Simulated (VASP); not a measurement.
# MoH3 (Cmmm) in VASP: a series of runs, part 2 of 2

VASP 6.6.1. The steps go on from the part before.

**3. Relaxation of cell and atoms, PBE**

This run uses another cell than the first one, of 10.09 Å³/atom.

INCAR reads:

```
SYSTEM = MoH3
ALGO = Normal
EDIFF = 1E-7
EDIFFG = -0.08
ENCUT = 500
GGA = PE
GGA_COMPAT = .FALSE.
IBRION = 2
ISIF = 3
ISMEAR = 0
LASPH = .TRUE.
LCHARG = .FALSE.
LREAL = .FALSE.
LWAVE = .FALSE.
NELM = 120
NELMIN = 4
NSW = 36
PREC = Accurate
SIGMA = 0.15
```

KPOINTS reads:

```
k-points
0
G
  5 5 3
  0 0 0
```

POSCAR reads:

```
MoH3
1.0
    1.5449254700     -2.9177458700      0.0000000000
    1.5449254700      2.9177458700      0.0000000000
    0.0000000000      0.0000000000      4.4779149200
H Mo
3 1
Direct
    0.0000000000      0.0000000000      0.3951646800
    0.0000000000      0.0000000000      0.6048353200
    0.0000000000      0.0000000000      0.0000000000
    0.5000000000      0.5000000000      0.0000000000
```

Potentials or basis: VASP PAW PBE potentials, release 64 (H, Mo_sv).

Command:

```bash
> cat potpaw_PBE.64/H/POTCAR potpaw_PBE.64/Mo_sv/POTCAR > POTCAR
> mpirun -np 1 vasp_std > vasp.out
```

OUTCAR:

```text
SYSTEM = MoH3
   EDIFF = 1E-7
   EDIFFG = -0.08
   ENCUT = 500
   GGA = PE
   IBRION = 2
   ISIF = 3
   ISMEAR = 0
   LASPH = .TRUE.
   LREAL = .FALSE.
   NELM = 120
   NELMIN = 4
   NSW = 36
   PREC = Accurate

 ion  position               nearest neighbor table
   1  0.000  0.000  0.395-
   2  0.000  0.000  0.605-
   3  0.000  0.000  0.000-   4 1.54   4 1.54
   4  0.500  0.500  0.000-   3 1.54   3 1.54

  LATTYP: Found a base centered orthorhombic cell.
 ALAT       =     3.0898509400
 B/A-ratio  =     1.8885997588
 C/A-ratio  =     1.4492333148

  Lattice vectors:

 A1 = (   1.5449254700,  -2.9177458700,   0.0000000000)
 A2 = (   1.5449254700,   2.9177458700,   0.0000000000)
 A3 = (   0.0000000000,   0.0000000000,   4.4779149200)

Analysis of symmetry for initial positions (statically):
=====================================================================
 Subroutine PRICEL returns:
 Original cell was already a primitive cell.

 Routine SETGRP: Setting up the symmetry group for a
 base centered orthorhombic supercell.

 Subroutine GETGRP returns: Found  8 space group operations
 (whereof  8 operations were pure point group operations)
 out of a pool of  8 trial point group operations.

The static configuration has the point symmetry D_2h.

Analysis of symmetry for dynamics (positions and initial velocities):
=====================================================================
 Subroutine PRICEL returns:
 Original cell was already a primitive cell.

 Routine SETGRP: Setting up the symmetry group for a
 base centered orthorhombic supercell.

 Subroutine GETGRP returns: Found  8 space group operations
 (whereof  8 operations were pure point group operations)
 out of a pool of  8 trial point group operations.

The dynamic configuration has the point symmetry D_2h.

 Subroutine INISYM returns: Found  8 space group operations
 (whereof  8 operations are pure point group operations),
[... 111 lines left out ...]
   IMIX   =      4    mixing-type and parameters
     AMIX     =   0.40;   BMIX     =  1.00
     AMIX_MAG =   1.60;   BMIX_MAG =  1.00
  volume/ion in A,a.u.               =      10.09        68.11
  Fermi-wavevector in a.u.,A,eV,Ry     =   1.227074  2.318834 20.486447  1.505711
  Thomas-Fermi vector in A             =   2.362051
   LORBIT       =      0    0 simple, 1 ext, 2 COOP (PROOUT), +10 PAW based schemes
   GGA     = PE    functional components
   LHFCALC =     F    Hartree Fock is set to
   AEXX    =    0.0000 exact exchange contribution
   IVDW    =     0    specifies the selected vdW correction
   LEPSILON=     F    determine dielectric tensor
   LRPA    =     F    only Hartree local field effects (RPA)
 conjugate gradient relaxation of ions
 non-spin polarized calculation
 Gauss-broadening in eV      SIGMA  =   0.15
  energy-cutoff  :      500.00
  volume of cell :       40.37
 maximum number of plane-waves:      1041
   NGX = 13   NGY = 13   NGZ = 17

--------------------------------------- Ionic step        1  -------------------------------------------

 number of electron      17.0000000 magnetization

 Free energy of the ion-electron system (eV)
  ---------------------------------------------------
  ext. energy  EPLUGINS =         0.00000000
  ---------------------------------------------------
  free energy    TOTEN  =       -16.31761047 eV

  energy without entropy =      -16.27956984  energy(sigma->0) =      -16.29859015

------------------------ aborting loop because EDIFF is reached ----------------------------------------

  FORCE on cell =-STRESS in cart. coord.  units (eV):
  Direction    XX          YY          ZZ          XY          YZ          ZX
  --------------------------------------------------------------------------------------
  -------------------------------------------------------------------------------------
  Total        4.8363352     -4.9535010     -0.8914501      0.0000000      0.0000000      0.0000000
  in kB      191.9402905   -196.5902666    -35.3791006      0.0000000      0.0000000      0.0000000
  external PRESSURE =     -13.3430255 kB  Pullay stress =       0.0000000 kB
[... 640 lines left out ...]
 k-point    18 :      -0.4000    0.4000    0.3333
  band No.  band energies     occupation
      1     -56.8122      2.00000
      2     -31.7240      2.00000
      3     -31.5963      2.00000
      4     -30.8711      2.00000
      5      -4.8589      2.00000
      6      -1.2257      2.00000
      7       2.2548      2.00000
      8       2.7762      2.00000
      9       5.0795      0.00000
     10       7.3417      0.00000
     11       7.9546      0.00000
     12      11.7074      0.00000

[... ionic steps 4 to 24 ...]

--------------------------------------- Ionic step       25  -------------------------------------------

 number of electron      17.0000008 magnetization

------------------------ aborting loop because EDIFF is reached ----------------------------------------
[... 71 lines left out ...]
--------------------------------------- Ionic step       27  -------------------------------------------

 number of electron      17.0000008 magnetization

 Free energy of the ion-electron system (eV)
  ---------------------------------------------------
  ext. energy  EPLUGINS =         0.00000000
  ---------------------------------------------------
  free energy    TOTEN  =       -18.45305118 eV

  energy without entropy =      -18.43017976  energy(sigma->0) =      -18.44161547

 E-fermi :   2.7325     XC(G=0):  -8.8047

 val. band max:        2.6687946728   @ k =   0.4000   0.0000   0.0000
 cond. band min:       2.8110680453   @ k =   0.4000   0.0000   0.3333
 fundamental gap:      0.1422733726
 Fermi energy:         2.7324652701
[... 299 lines left out ...]
  FREE ENERGIE OF THE ION-ELECTRON SYSTEM (eV)
  ---------------------------------------------------
  free  energy   TOTEN  =       -18.4530511753 eV

  energy  without entropy=      -18.4301797558  energy(sigma->0) =      -18.44161547

 reached required accuracy - stopping structural energy minimisation
```

Run time: 3.2 min. Hardware: 1 thread of Intel Xeon 8481C, shared host; peak memory 0.16 GiB.

Results:

```
Free energy                           : -18.4531 eV
Relaxed volume                        : 11.25 Å³/atom
Relaxed cell                          : a = 2.660 Å, b = 2.660 Å, c = 6.362 Å, α = 90.00°, β = 90.00°, γ = 92.36°
Space group after relaxing (to 0.1 Å) : Cmmm (No. 65)
Energy gained by relaxing             : 533.9 meV/atom
Ionic steps                           : 27
Pressure after relaxing               : -0.1 GPa
Largest force after relaxing          : 0.035 eV/Å
Band gap on the k mesh                : zero (an odd number of electrons rules out a gap without spin polarisation)
```

Forces on the atoms (eV/Å):
```
H    0.000  0.000  0.035
H    0.000  0.000 -0.035
H    0.000  0.000  0.000
Mo   0.000  0.000  0.000
```

Stress tensor (GPa, compression positive):
```
 0.12  0.00  0.00
 0.00 -0.31  0.00
 0.00  0.00 -0.25
```

Step by step:
| step | energy change (eV) | largest force (eV/Å) | pressure (GPa) | volume (Å³) |
| --- | --- | --- | --- | --- |
| 1 | 0.0000 | 0.0801 | -1.33 | 40.37 |
| 2 | -0.4692 | 0.3971 | -7.54 | 39.74 |
| 3 | -0.6947 | 0.5048 | -10.61 | 39.06 |
| 4 | -1.0286 | 0.7830 | -13.54 | 37.23 |
| 5 | -1.4087 | 0.2099 | -7.96 | 34.62 |
| 6 | -1.5480 | 0.3890 | -1.49 | 32.85 |
| 7 | -1.3880 | 2.1806 | 20.33 | 29.29 |
| 8 | -1.5680 | 0.7071 | 2.16 | 32.08 |
| 9 | -1.6472 | 0.3415 | 3.14 | 32.01 |
| 10 | -1.6515 | 0.7981 | 4.06 | 31.96 |
| 11 | -1.6532 | 0.6649 | 3.73 | 31.98 |
| 12 | -1.7016 | 0.6022 | 3.94 | 32.56 |
| 13 | -1.8053 | 0.1744 | 5.17 | 34.29 |
| 14 | -1.9140 | 2.2834 | 8.89 | 37.61 |
| 15 | -1.9266 | 2.2424 | 8.70 | 37.83 |
| 16 | -1.9608 | 2.1415 | 8.16 | 38.47 |
| 17 | -2.0126 | 2.0082 | 7.30 | 39.76 |
| 18 | -2.0590 | 1.8825 | 6.24 | 42.32 |
| 19 | -1.9600 | 2.1435 | 4.60 | 47.34 |
| 20 | -2.0429 | 2.2426 | 6.27 | 43.43 |
| 21 | -2.0902 | 1.2447 | 4.81 | 43.63 |
| 22 | -2.1213 | 0.2751 | 2.27 | 44.02 |
| 23 | -2.1214 | 0.2129 | 2.38 | 44.00 |
| 24 | -2.1258 | 0.1835 | 1.93 | 44.16 |
| 25 | -2.1340 | 0.0942 | 0.65 | 44.66 |
| 26 | -2.1291 | 0.0879 | -1.65 | 45.66 |
| 27 | -2.1354 | 0.0350 | -0.14 | 44.99 |

Final structure:
```
CELL_PARAMETERS angstrom
1.84210 -1.91946 0.00000
1.84210 1.91946 0.00000
0.00000 0.00000 6.36169
ATOMIC_POSITIONS crystal
H 0.00000 0.00000 0.44058
H 0.00000 0.00000 0.55942
H 0.00000 0.00000 0.00000
Mo 0.50000 0.50000 0.00000
```

Caveat: the k points lie up to 0.47 Å⁻¹ apart in the final cell, too coarse for converged energies and pressures of a metal; a cell axis changed by over 15 % at a fixed basis, so the end point is rough; an odd number of electrons without spin polarisation forces a metal; a magnetic or distorted state may lie lower; the relaxation stopped at a loose force limit of 0.08 eV/Å, so its end isn't a converged minimum.

**4. Single point, PBE**

This run uses another cell than the first one, of 5.56 Å³/atom.

INCAR reads:

```
SYSTEM = MoH3
  PREC = Accurate
  ENCUT = 500
  EDIFF = 1E-6
  ISMEAR = 0
  SIGMA = 0.1
  LREAL = .FALSE.
  LASPH = .TRUE.
  NELM = 120
  ALGO = Normal
  ISIF = 2
  LWAVE = .FALSE.
  LCHARG = .FALSE.
  GGA = PE
  NBANDS = 16
  GGA_COMPAT = .FALSE.
```

KPOINTS reads:

```
regular mesh
0
G
  6 6 8
  0 0 0
```

POSCAR reads:

```
MoH3
1.0
    1.6303632118     -2.9663690435      0.0000000000
    1.6303632118      2.9663690435      0.0000000000
    0.0000000000      0.0000000000      2.2974577852
H Mo
3 1
Direct
    0.3146525966      0.6853474034      0.0000000000
    0.6853474034      0.3146525966      0.0000000000
    0.5000000000      0.5000000000      0.5000000000
    0.0000000000      0.0000000000      0.0000000000
```

Command:

```bash
> cat potpaw_PBE.64/H/POTCAR potpaw_PBE.64/Mo_sv/POTCAR > POTCAR
> mpirun -np 1 vasp_std > vasp.out
```

It took 20 s on 1 thread of Intel Xeon 8481C, shared host; peak memory 0.15 GiB.

Results (log left out):

* Free energy: -18.2259 eV
* Pressure: 38.3 GPa
* Largest force: 0.099 eV/Å
* Band gap on the k mesh: zero (an odd number of electrons rules out a gap without spin polarisation)

Forces on the atoms (eV/Å):
```
H    0.000 -0.099  0.000
H    0.000  0.099  0.000
H    0.000  0.000  0.000
Mo   0.000  0.000  0.000
```

Stress tensor (GPa, compression positive):
```
 -6.15   0.00   0.00
  0.00  20.79   0.00
  0.00   0.00 100.40
```

Levels at points of the mesh, in eV from the Fermi level:
```tsv
k point	band 5	band 6	band 7	band 8	band 9	band 10	band 11	band 12
(0.00, 0.00, 0.00)	-13.32	-6.07	-4.58	-2.78	-1.59	3.75	3.94	8.97
(0.50, 0.00, 0.00)	-9.49	-9.12	-4.85	-0.07	0.64	2.12	2.83	3.74
(0.50, 0.50, 0.00)	-11.26	-8.11	-4.98	0.03	0.92	3.22	3.62	5.70
(0.00, 0.00, 0.50)	-8.62	-5.18	-3.56	-3.07	-1.62	-0.76	1.18	6.73
(0.50, 0.00, 0.50)	-8.93	-6.26	-3.87	-3.86	1.27	3.56	4.08	6.05
(0.50, 0.50, 0.50)	-5.88	-5.79	-4.51	-3.98	-3.97	1.32	3.26	8.61
```

Caveat: the k points lie up to 0.37 Å⁻¹ apart, too coarse for converged energies and pressures of a metal; an odd number of electrons without spin polarisation forces a metal; a magnetic or distorted state may lie lower.

**5. The runs side by side**

| task | cell | k mesh | cutoff (eV) | smearing | gap on the mesh (eV) | pressure (GPa) | relaxed volume (Å³/atom) | largest force (eV/Å) |
| --- | --- | --- | --- | --- | --- | --- | --- | --- |
| relaxation of cell and atoms | relaxed from a = 3.454, b = 3.454, c = 2.818 Å, angles 90.0, 90.0, 128.8°, 4 atoms, atomic positions A | 14 × 14 × 12 | 600 | gaussian 0.1 eV | none | -0.1 | 6.51 | - |
| relaxation of cell and atoms | relaxed from a = 3.302, b = 3.302, c = 4.478 Å, angles 90.0, 90.0, 124.2°, 4 atoms, atomic positions B | 5 × 5 × 3 | 500 | gaussian 0.15 eV | none | -0.1 | 11.25 | 0.03 |
| single point | a = 3.385, b = 3.385, c = 2.297 Å, angles 90.0, 90.0, 122.4°, 4 atoms, atomic positions C | 6 × 6 × 8 | 500 | gaussian 0.1 eV | none | 38.3 | - | 0.10 |

Alike in all rows: level PBE; potentials or basis VASP PAW PBE potentials, release 64 (H, Mo_sv); no spin polarisation.

Caveats: some runs use coarse meshes; an odd number of electrons without spin polarisation forces a metal; a magnetic or distorted state may lie lower; a cell axis changed by over 15 % at a fixed basis, so the end point is rough (at least some runs); the relaxation stopped at a loose force limit of 0.08 eV/Å, so its end isn't a converged minimum (at least some runs).

Total energies depend on the potentials used, so only differences within one code and one set of settings carry meaning.

The gap in the log of VASP goes by the Fermi energy; the results here count the filled bands.